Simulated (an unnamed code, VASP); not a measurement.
**Two plane-wave programs on Si2Mo**

```
Si Mo
1.0
     4.72150    0.00000    0.00000
    -2.36075    3.85075    0.00000
     0.00000    0.00000    6.57684
Si Mo
6 3
Direct
  0.16386 0.83614 0.83333
  0.32772 0.16386 0.16667
  0.83614 0.67228 0.50000
  0.83614 0.16386 0.83333
  0.67228 0.83614 0.16667
  0.16386 0.32772 0.50000
  0.50000 0.00000 0.50000
  0.00000 0.50000 0.16667
  0.50000 0.50000 0.83333
```

Change from the starting cell: strain +0.0300 x Voigt [1, -1, 0, 0, 0, 0], atoms carried along.

Alike in both runs: task single point; functional r2SCAN; k mesh 12 × 12 × 6; occupations gaussian, width 0.03 eV; no spin polarisation.

|  | VASP | unnamed code |
| --- | --- | --- |
| version | VASP 6.6.1 | unnamed code |
| potentials or method | VASP PAW PBE potentials, release 64 (Si, Mo_sv) | scalar-relativistic, plane waves, PAW |
| plane-wave cutoff (eV) | 550 | 500 |
| valence electrons in the cell | 66 | 66 |

The unnamed code gave:

```
gap on the k mesh at the Fermi level (eV)                     : 0.09
least direct gap on the mesh (eV)                             : 0.61
pressure (GPa)                                                : 0.9
traceless stress, the component that is largest in VASP (GPa) : 11.96
rms of the force components (eV/Å)                            : 0.028
```

Problem. Which values does VASP return?

Solution. gap on the k mesh at the Fermi level (eV): 0.09; least direct gap on the mesh (eV): 0.61; pressure (GPa): 1.2; traceless stress, the component that is largest in VASP (GPa): 11.98; rms of the force components (eV/Å): 0.027.

VASP's potentials were made for PBE, not for r2SCAN. Atom by atom the forces differ by 0.004 eV/Å (rms over components).

Cost of the runs:

- unnamed code: 139 s of wall time on 2 threads of an Intel Xeon at 2.5 GHz (Skylake/Cascade Lake), started by `dft run input.yaml --threads 2 --pin off --max-ram 5120MiB --backend cpu --events-out ev --progress --plain --runs-dir out`.

Each run was timed once on a host shared with other jobs, which can slow it. A time includes anything else that the run computed. The unnamed code was a development build. These times show the scale of the cost.
